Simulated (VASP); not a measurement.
# Y8CO in VASP: further runs

Y8CO is run at these levels: PBE; tasks: single point.

All numbers are computed with VASP 6.6.1; they aren't measurements. Logs are shortened: lines on timing, memory, paths and dates and some standing lists are left out, and cuts for length are marked.

## (1) The cell of the first run

The cell holds a slab with vacuum, 10 atoms: a = 7.313 Å, b = 5.674 Å, c = 21.998 Å, α = 90.00°, β = 90.00°, γ = 90.00°.

## (2) Single point, PBE

INCAR reads:

```
ALGO     = Normal         # electronic algorithm
DIPOL    = 0.5 0.5 0.318
EDIFF    = 1E-6           # SCF threshold, eV
ENCUT    = 520            # plane-wave cutoff, eV
GGA      = PE             # functional
IDIPOL   = 3            
ISIF     = 2              # what is computed and relaxed
ISMEAR   = 0              # smearing method
LASPH    = True           # aspherical terms in the spheres
LCHARG   = False          # write CHGCAR
LDIPOL   = True         
LREAL    = False          # projectors in reciprocal space
LWAVE    = False          # write WAVECAR
NBANDS   = 60             # bands
NELM     = 80             # most SCF steps
PREC     = Accurate       # precision mode
SIGMA    = 0.1            # smearing width, eV
```

KPOINTS reads:

```
k-points
0
Gamma
  4 5 1
```

POSCAR reads:

```
Y8CO
1.0
    7.3129608291      0.0000000000      0.0000000000
    0.0000000000      5.6740148963      0.0000000000
    0.0000000000      0.0000000000     21.9980757826
Y C O
8 1 1
Direct
    0.0000000000      0.7500000000      0.1818340858
    0.5000000000      0.7500000000      0.1818340858
    0.2500000000      0.2500000000      0.2298171451
    0.7500000000      0.2500000000      0.2298171451
    0.2500000000      0.7500000000      0.3130925676
    0.7500000000      0.7500000000      0.3130925676
    0.0000000000      0.2500000000      0.3635806996
    0.5000000000      0.2500000000      0.3635806996
    0.5000000000      0.2500000000      0.4808636849
    0.5429621171      0.3359242343      0.5265308369
```

Potentials or basis: VASP PAW PBE potentials, release 64 (Y_sv, C, O).

The run is started by

```
> cat potpaw_PBE.64/Y_sv/POTCAR potpaw_PBE.64/C/POTCAR potpaw_PBE.64/O/POTCAR > POTCAR
> mpirun -np 1 vasp_std > vasp.out
```

OUTCAR:

```text
EDIFF = 1E-6
   ENCUT = 520
   GGA = PE
   ISIF = 2
   ISMEAR = 0
   LASPH = True
   LREAL = False
   NELM = 80
   PREC = Accurate

 ion  position               nearest neighbor table
   1  0.000  0.750  0.182-   5 3.42   6 3.42   3 3.54   4 3.54   3 3.54   4 3.54   2 3.66   2 3.66

   2  0.500  0.750  0.182-   5 3.42   6 3.42   3 3.54   4 3.54   3 3.54   4 3.54   1 3.66   1 3.66

   3  0.250  0.250  0.230-   5 3.38   5 3.38   8 3.46   7 3.46   1 3.54   1 3.54   2 3.54   2 3.54
                             4 3.66   4 3.66
   4  0.750  0.250  0.230-   6 3.38   6 3.38   8 3.46   7 3.46   1 3.54   1 3.54   2 3.54   2 3.54
                             3 3.66   3 3.66
   5  0.250  0.750  0.313-   3 3.38   3 3.38   1 3.42   2 3.42   8 3.55   7 3.55   7 3.55   8 3.55
                             6 3.66   6 3.66
   6  0.750  0.750  0.313-   4 3.38   4 3.38   1 3.42   2 3.42   8 3.55   7 3.55   7 3.55   8 3.55
                             5 3.66   5 3.66
   7  0.000  0.250  0.364-   3 3.46   4 3.46   5 3.55   6 3.55   5 3.55   6 3.55   8 3.66   8 3.66

   8  0.500  0.250  0.364-   9 2.58   4 3.46   3 3.46   6 3.55   5 3.55   5 3.55   6 3.55   7 3.66
                             7 3.66
   9  0.500  0.250  0.481-  10 1.16   8 2.58
  10  0.543  0.336  0.527-   9 1.16

  LATTYP: Found a simple orthorhombic cell.
 ALAT       =     5.6740148963
 B/A-ratio  =     1.2888511861
 C/A-ratio  =     3.8769859059

  Lattice vectors:

 A1 = (   0.0000000000,  -5.6740148963,   0.0000000000)
 A2 = (   7.3129608291,   0.0000000000,   0.0000000000)
 A3 = (   0.0000000000,   0.0000000000,  21.9980757826)

Analysis of symmetry for initial positions (statically):
=====================================================================
 Subroutine PRICEL returns:
 Original cell was already a primitive cell.

 Routine SETGRP: Setting up the symmetry group for a
 simple orthorhombic supercell.

 Subroutine GETGRP returns: Found  1 space group operations
 (whereof  1 operations were pure point group operations)
 out of a pool of  8 trial point group operations.

The static configuration has the point symmetry C_1 .

Analysis of symmetry for dynamics (positions and initial velocities):
=====================================================================
 Subroutine PRICEL returns:
 Original cell was already a primitive cell.

 Routine SETGRP: Setting up the symmetry group for a
 simple orthorhombic supercell.

 Subroutine GETGRP returns: Found  1 space group operations
 (whereof  1 operations were pure point group operations)
 out of a pool of  8 trial point group operations.

The dynamic configuration has the point symmetry C_1 .

[... 117 lines left out ...]
   IALGO  =     38    algorithm
   IMIX   =      4    mixing-type and parameters
     AMIX     =   0.40;   BMIX     =  1.00
     AMIX_MAG =   1.60;   BMIX_MAG =  1.00
  volume/ion in A,a.u.               =      91.28       615.98
  Fermi-wavevector in a.u.,A,eV,Ry     =   0.778086  1.470369  8.237201  0.605417
  Thomas-Fermi vector in A             =   1.880908
   LORBIT       =      0    0 simple, 1 ext, 2 COOP (PROOUT), +10 PAW based schemes
   GGA     = PE    functional components
   LHFCALC =     F    Hartree Fock is set to
   AEXX    =    0.0000 exact exchange contribution
   IVDW    =     0    specifies the selected vdW correction
   LEPSILON=     F    determine dielectric tensor
   LRPA    =     F    only Hartree local field effects (RPA)
 non-spin polarized calculation
 Gauss-broadening in eV      SIGMA  =   0.10
  energy-cutoff  :      520.00
  volume of cell :      912.78
 maximum number of plane-waves:     24639
   NGX = 27   NGY = 21   NGZ = 81

 dipolmoment           0.000000      0.000000     -0.208912 electrons x Angstroem

 number of electron      97.9999996 magnetization

 dipolmoment           0.000000      0.000000      0.147131 electrons x Angstroem

 Free energy of the ion-electron system (eV)
  ---------------------------------------------------
  ext. energy  EPLUGINS =         0.00000000
  ---------------------------------------------------
  free energy    TOTEN  =       -62.17778228 eV

  energy without entropy =      -62.09889255  energy(sigma->0) =      -62.13833742

 E-fermi :  -1.3616     XC(G=0):  -3.8103

 val. band max:       -1.3621479780   @ k =   0.2500   0.4000   0.0000
 cond. band min:      -1.3452985902   @ k =   0.2500   0.0000   0.0000
 fundamental gap:      0.0168493878
 Fermi energy:        -1.3616212626

 k-point     1 :       0.0000    0.0000    0.0000
  band No.  band energies     occupation
      1     -44.6508      2.00000
      2     -44.5560      2.00000
      3     -44.5373      2.00000
      4     -44.2052      2.00000
      5     -44.0245      2.00000
      6     -44.0120      2.00000
[... 682 lines left out ...]
     59      -0.4049      0.00000
     60      -0.3363      0.00000

------------------------ aborting loop because EDIFF is reached ----------------------------------------

 vacuum level on the upper side and lower side of the slab       (xc-potential included)         0.171        -0.467

  FORCE on cell =-STRESS in cart. coord.  units (eV):
  Direction    XX          YY          ZZ          XY          YZ          ZX
  --------------------------------------------------------------------------------------
  -------------------------------------------------------------------------------------
  Total       -1.7824761     -2.7728311     -0.5712676     -0.0868611      0.0233338     -0.0290731
  in kB       -3.1287142     -4.8670474     -1.0027249     -0.1524640      0.0409569     -0.0510310
  external PRESSURE =      -2.9994955 kB  Pullay stress =       0.0000000 kB

 VOLUME and BASIS-vectors are now :
 -----------------------------------------------------------------------------
  energy-cutoff  :      520.00
  volume of cell :      912.78
      direct lattice vectors                 reciprocal lattice vectors
     7.312960829  0.000000000  0.000000000     0.136743519  0.000000000  0.000000000
     0.000000000  5.674014896  0.000000000     0.000000000  0.176242047  0.000000000
     0.000000000  0.000000000 21.998075783     0.000000000  0.000000000  0.045458521

 POSITION                                       TOTAL-FORCE (eV/Angst)
 -----------------------------------------------------------------------------------
      0.00000      4.25551      4.00000         0.010513      0.014443     -0.119516
      3.65648      4.25551      4.00000        -0.005207     -0.022907     -0.119194
      1.82824      1.41850      5.05553        -0.040705      0.005346      0.120179
      5.48472      1.41850      5.05553         0.046537      0.011232      0.128608
      1.82824      4.25551      6.88743         0.015020      0.001069     -0.004537
      5.48472      4.25551      6.88743        -0.000420      0.037885     -0.005945
      0.00000      1.41850      7.99808        -0.006139     -0.003672      0.013393
      3.65648      1.41850      7.99808        -0.116788     -0.226511      0.314349
      3.65648      1.41850     10.57808         0.320491      0.567306     -0.426617
      3.97066      1.90604     11.58267        -0.223303     -0.384190      0.099282
 -----------------------------------------------------------------------------------
    total drift:                               -0.000370      0.000248     -0.001153

  FREE ENERGIE OF THE ION-ELECTRON SYSTEM (eV)
  ---------------------------------------------------
  free  energy   TOTEN  =       -62.1777822826 eV

  energy  without entropy=      -62.0988925476  energy(sigma->0) =      -62.13833742

 vacuum level on the upper side and lower side of the slab         2.365         1.708
```

OSZICAR:

```text
N       E                     dE             d eps       ncg     rms          rms(c)
DAV:   1     0.562792366928E+03    0.56279E+03   -0.46086E+04  1720   0.132E+03
DAV:   2     0.245676544164E+02   -0.53822E+03   -0.52380E+03  1548   0.322E+02
DAV:   3    -0.541578024113E+02   -0.78725E+02   -0.77284E+02  1820   0.717E+01
[... 23 lines left out ...]
DAV:  27    -0.621777755085E+02   -0.80104E-05   -0.64366E-07  1000   0.233E-03    0.142E-03
DAV:  28    -0.621777780665E+02   -0.25580E-05   -0.34990E-07   952   0.135E-03    0.134E-03
DAV:  29    -0.621777809125E+02   -0.28460E-05   -0.20369E-07   896   0.101E-03    0.968E-04
DAV:  30    -0.621777819909E+02   -0.10784E-05   -0.12376E-07   872   0.841E-04    0.298E-04
DAV:  31    -0.621777822826E+02   -0.29165E-06   -0.36063E-08   816   0.468E-04
   1 F= -.62177782E+02 E0= -.62138337E+02  d E =-.788897E-01
```

stdout:

```text
POSCAR found type information on POSCAR Y C O
 POSCAR found :  3 types and      10 ions
 scaLAPACK will be used
 LDA part: xc-table for (Slater+PW92), standard interpolation
 POSCAR, INCAR and KPOINTS ok, starting setup
 FFT: planning ... GRIDC
 FFT: planning ... GRID_SOFT
 FFT: planning ... GRID
 WAVECAR not read
 entering main loop
```

Run time: 21 min. Hardware: 1 thread of Intel Xeon 6975P-C (Granite Rapids), shared host; peak memory 1 GiB.

Results:

```yaml
Free_energy: -62.1778 eV
Largest_force: 0.779 eV/Å
Band_gap_on_the_k_mesh: zero (bands 49 and 50 overlap by 0.10 eV)
```

Forces in eV/Å, atoms in the order of the input:
```
Y    0.011  0.014 -0.120
Y   -0.005 -0.023 -0.119
Y   -0.041  0.005  0.120
Y    0.047  0.011  0.129
Y    0.015  0.001 -0.005
Y    0.000  0.038 -0.006
Y   -0.006 -0.004  0.013
Y   -0.117 -0.227  0.314
C    0.320  0.567 -0.427
O   -0.223 -0.384  0.099
```

## (3) Single point, PBE

INCAR reads:

```
  ALGO = Normal
  DIPOL = 0.5 0.5 0.323
  EDIFF = 1E-6
  ENCUT = 520
  GGA = PE
  IDIPOL = 3
  ISIF = 2
  ISMEAR = 0
  LASPH = T
  LCHARG = F
  LDIPOL = T
  LREAL = F
  LWAVE = F
  NBANDS = 60
  NELM = 100
  PREC = Accurate
  SIGMA = 0.1
```

KPOINTS is that of step 2.

POSCAR, as its differences from that of step 2:

```diff
@@ -16,3 +16,3 @@
     0.5000000000      0.2500000000      0.3635806996
-    0.5000000000      0.2500000000      0.4808636849
-    0.5429621171      0.3359242343      0.5265308369
+    0.5000000000      0.2500000000      0.5026837752
+    0.5429621171      0.3359242343      0.5483509272
```

Potentials or basis: VASP PAW PBE potentials, release 64 (Y_sv, C, O).

The run is started by

```
> cat potpaw_PBE.64/Y_sv/POTCAR potpaw_PBE.64/C/POTCAR potpaw_PBE.64/O/POTCAR > POTCAR
> mpirun -np 1 vasp_std > vasp.out
```

OUTCAR:

```text
EDIFF = 1E-6
   ENCUT = 520
   GGA = PE
   ISIF = 2
   ISMEAR = 0
   LASPH = T
   LREAL = F
   NELM = 100
   PREC = Accurate

 ion  position               nearest neighbor table
   1  0.000  0.750  0.182-   5 3.42   6 3.42   3 3.54   4 3.54   3 3.54   4 3.54   2 3.66   2 3.66

   2  0.500  0.750  0.182-   5 3.42   6 3.42   3 3.54   4 3.54   3 3.54   4 3.54   1 3.66   1 3.66

   3  0.250  0.250  0.230-   5 3.38   5 3.38   8 3.46   7 3.46   1 3.54   1 3.54   2 3.54   2 3.54
                             4 3.66   4 3.66
   4  0.750  0.250  0.230-   6 3.38   6 3.38   8 3.46   7 3.46   1 3.54   1 3.54   2 3.54   2 3.54
                             3 3.66   3 3.66
   5  0.250  0.750  0.313-   3 3.38   3 3.38   1 3.42   2 3.42   8 3.55   7 3.55   7 3.55   8 3.55
                             6 3.66   6 3.66
   6  0.750  0.750  0.313-   4 3.38   4 3.38   1 3.42   2 3.42   8 3.55   7 3.55   7 3.55   8 3.55
                             5 3.66   5 3.66
   7  0.000  0.250  0.364-   3 3.46   4 3.46   5 3.55   6 3.55   5 3.55   6 3.55   8 3.66   8 3.66

   8  0.500  0.250  0.364-   9 3.06   4 3.46   3 3.46   6 3.55   5 3.55   5 3.55   6 3.55   7 3.66
                             7 3.66
   9  0.500  0.250  0.503-  10 1.16   8 3.06
  10  0.543  0.336  0.548-   9 1.16

  LATTYP: Found a simple orthorhombic cell.
 ALAT       =     5.6740148963
 B/A-ratio  =     1.2888511861
 C/A-ratio  =     3.8769859059

  Lattice vectors:

 A1 = (   0.0000000000,  -5.6740148963,   0.0000000000)
 A2 = (   7.3129608291,   0.0000000000,   0.0000000000)
 A3 = (   0.0000000000,   0.0000000000,  21.9980757826)

Analysis of symmetry for initial positions (statically):
=====================================================================
 Subroutine PRICEL returns:
 Original cell was already a primitive cell.

 Routine SETGRP: Setting up the symmetry group for a
 simple orthorhombic supercell.

 Subroutine GETGRP returns: Found  1 space group operations
 (whereof  1 operations were pure point group operations)
 out of a pool of  8 trial point group operations.
[... 152 lines left out ...]
 maximum number of plane-waves:     24639
   NGX = 27   NGY = 21   NGZ = 81

 dipolmoment           0.000000      0.000000     -0.010539 electrons x Angstroem

 number of electron      97.9999994 magnetization

 dipolmoment           0.000000      0.000000      0.086561 electrons x Angstroem

 Free energy of the ion-electron system (eV)
  ---------------------------------------------------
  ext. energy  EPLUGINS =         0.00000000
  ---------------------------------------------------
  free energy    TOTEN  =       -61.91196762 eV

  energy without entropy =      -61.83812409  energy(sigma->0) =      -61.87504586

 E-fermi :  -1.2627     XC(G=0):  -3.8556

 val. band max:       -1.2698141178   @ k =   0.2500   0.4000   0.0000
 cond. band min:      -1.2587033234   @ k =   0.2500   0.0000   0.0000
 fundamental gap:      0.0111107945
 Fermi energy:        -1.2627157530

 k-point     1 :       0.0000    0.0000    0.0000
  band No.  band energies     occupation
      1     -44.5369      2.00000
      2     -44.4635      2.00000
      3     -44.4449      2.00000
      4     -44.3694      2.00000
      5     -43.9156      2.00000
      6     -43.9017      2.00000
[... 682 lines left out ...]
     59      -0.3367      0.00000
     60      -0.2672      0.00000

------------------------ aborting loop because EDIFF is reached ----------------------------------------

 vacuum level on the upper side and lower side of the slab       (xc-potential included)         0.070        -0.318

  FORCE on cell =-STRESS in cart. coord.  units (eV):
  Direction    XX          YY          ZZ          XY          YZ          ZX
  --------------------------------------------------------------------------------------
  -------------------------------------------------------------------------------------
  Total       -1.7034656     -3.1641862     -2.3919794     -0.1639726     -0.2497097     -0.2311458
  in kB       -2.9900300     -5.5539785     -4.1985526     -0.2878151     -0.4383063     -0.4057217
  external PRESSURE =      -4.2475204 kB  Pullay stress =       0.0000000 kB

 VOLUME and BASIS-vectors are now :
 -----------------------------------------------------------------------------
  energy-cutoff  :      520.00
  volume of cell :      912.78
      direct lattice vectors                 reciprocal lattice vectors
     7.312960829  0.000000000  0.000000000     0.136743519  0.000000000  0.000000000
     0.000000000  5.674014896  0.000000000     0.000000000  0.176242047  0.000000000
     0.000000000  0.000000000 21.998075783     0.000000000  0.000000000  0.045458521

 POSITION                                       TOTAL-FORCE (eV/Angst)
 -----------------------------------------------------------------------------------
      0.00000      4.25551      4.00000         0.008706      0.008113     -0.129958
      3.65648      4.25551      4.00000        -0.006926     -0.015911     -0.133960
      1.82824      1.41850      5.05553        -0.015319      0.007335      0.168297
      5.48472      1.41850      5.05553         0.019930      0.006471      0.168139
      1.82824      4.25551      6.88743         0.026346     -0.007848     -0.027181
      5.48472      4.25551      6.88743        -0.017071      0.011362     -0.006834
      0.00000      1.41850      7.99808        -0.020574      0.001546     -0.010515
      3.65648      1.41850      7.99808        -0.044245     -0.125181      0.532163
      3.65648      1.41850     11.05808         0.397254      0.690801      0.154946
      3.97066      1.90604     12.06267        -0.348104     -0.576688     -0.715096
 -----------------------------------------------------------------------------------
    total drift:                               -0.000325      0.000452     -0.000694

  FREE ENERGIE OF THE ION-ELECTRON SYSTEM (eV)
  ---------------------------------------------------
  free  energy   TOTEN  =       -61.9119676189 eV

  energy  without entropy=      -61.8381240944  energy(sigma->0) =      -61.87504586

 vacuum level on the upper side and lower side of the slab         2.244         1.838
```

OSZICAR:

```text
N       E                     dE             d eps       ncg     rms          rms(c)
DAV:   1     0.555089733567E+03    0.55509E+03   -0.46111E+04  1728   0.132E+03
DAV:   2     0.238793824590E+02   -0.53121E+03   -0.51597E+03  1540   0.320E+02
DAV:   3    -0.536475619572E+02   -0.77527E+02   -0.75949E+02  1780   0.714E+01
[... 20 lines left out ...]
DAV:  24    -0.619119534413E+02   -0.11301E-04   -0.19885E-06  1144   0.317E-03    0.209E-03
DAV:  25    -0.619119612367E+02   -0.77954E-05   -0.51158E-07  1056   0.176E-03    0.201E-03
DAV:  26    -0.619119652372E+02   -0.40005E-05   -0.34810E-07  1008   0.158E-03    0.667E-04
DAV:  27    -0.619119670795E+02   -0.18423E-05   -0.19806E-07   904   0.113E-03    0.901E-04
DAV:  28    -0.619119676189E+02   -0.53934E-06   -0.90437E-08   880   0.797E-04
   1 F= -.61911968E+02 E0= -.61875046E+02  d E =-.738435E-01
```

It took 16 min on 1 thread of Intel Xeon 6975P-C (Granite Rapids), shared host; peak memory 1 GiB.

Results:

| Quantity | Value |
| --- | --- |
| Free energy | -61.9120 eV |
| Largest force | 0.982 eV/Å |
| Band gap on the k mesh | zero (bands 49 and 50 overlap by 0.12 eV) |

Forces on the atoms (eV/Å):
```
Y    0.009  0.008 -0.130
Y   -0.007 -0.016 -0.134
Y   -0.015  0.007  0.168
Y    0.020  0.006  0.168
Y    0.026 -0.008 -0.027
Y   -0.017  0.011 -0.007
Y   -0.021  0.002 -0.011
Y   -0.044 -0.125  0.532
C    0.397  0.691  0.155
O   -0.348 -0.577 -0.715
```

Levels at points of the mesh, in eV from the Fermi level:
```tsv
k point	band 46	band 47	band 48	band 49	band 50	band 51	band 52	band 53
(0.00, 0.00, 0.00)	-0.66	-0.41	-0.32	-0.26	0.05	0.12	0.19	0.41
(0.50, 0.00, 0.00)	-0.45	-0.44	-0.22	-0.12	0.14	0.27	0.31	0.35
```
